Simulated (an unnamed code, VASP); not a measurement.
**Two plane-wave programs on Fe2O3**

```
Fe O
1.0
     2.38606    1.37759    4.43701
    -2.38606    1.37759    4.43701
     0.00000   -2.75519    4.43701
Fe O
4 6
Direct
  0.34547 0.34547 0.34547
  0.15453 0.15453 0.15453
  0.65453 0.65453 0.65453
  0.84547 0.84547 0.84547
  0.56316 0.93684 0.25000
  0.25000 0.56316 0.93684
  0.93684 0.25000 0.56316
  0.43684 0.06316 0.75000
  0.75000 0.43684 0.06316
  0.06316 0.75000 0.43684
```

Alike in both runs: functional PBE; k mesh 9 × 9 × 9; occupations gaussian, width 0.1 eV; collinear spin.

The unnamed code relaxed the structure, and its values are those at the end. VASP's run is a single point on that final structure, the one shown.

|  | VASP | unnamed code |
| --- | --- | --- |
| version | VASP 6.6.1 | unnamed code |
| potentials or method | VASP PAW PBE potentials, release 64 (Fe, O) | scalar-relativistic, plane waves, PAW |
| plane-wave cutoff (eV) | 520 | 420 |
| valence electrons in the cell | 68 | 100 |

|  | VASP | unnamed code | unnamed code less VASP |
| --- | --- | --- | --- |
| gap on the k mesh at the Fermi level (eV) | none | none | - |
| pressure (GPa) | 1.6 | 0.0 | -1.62 |
| rms of the force components (eV/Å) | 0.018 | 0.001 | -0.0177 |
| net moment per atom (μB) | 0.40 | 0.40 | 0.000 |
| size of the moment on the site where the two differ most (μB) | 0.94 | 0.86 | -0.080 |

Site moments also hang on the region over which each program counts them. A gap of «none» marks a metal or a gap that the smearing closes. VASP's potentials hold 68 valence electrons a cell and the unnamed code's 100, so a difference there can come from the potentials and not from the codes.

How long it took:

|  | unnamed code | VASP |
| --- | --- | --- |
| wall time | 51 s | not given |
| run on | 4 threads | 4 cores (one MPI rank each) |
| processor | not recorded | AMD EPYC 9755 |
| launch command | `dft run input.yaml --threads 4 --pin off --max-ram 10240MiB --backend cpu --events-out ev --progress --plain --runs-dir out` | `mpirun -np 4 vasp_std > vasp.out` |

Each time is that of a single run on a host shared with other jobs, which can slow it. The unnamed code's time covers its whole relaxation, of 2 steps. The unnamed code was a development build. These times show the scale of the cost.
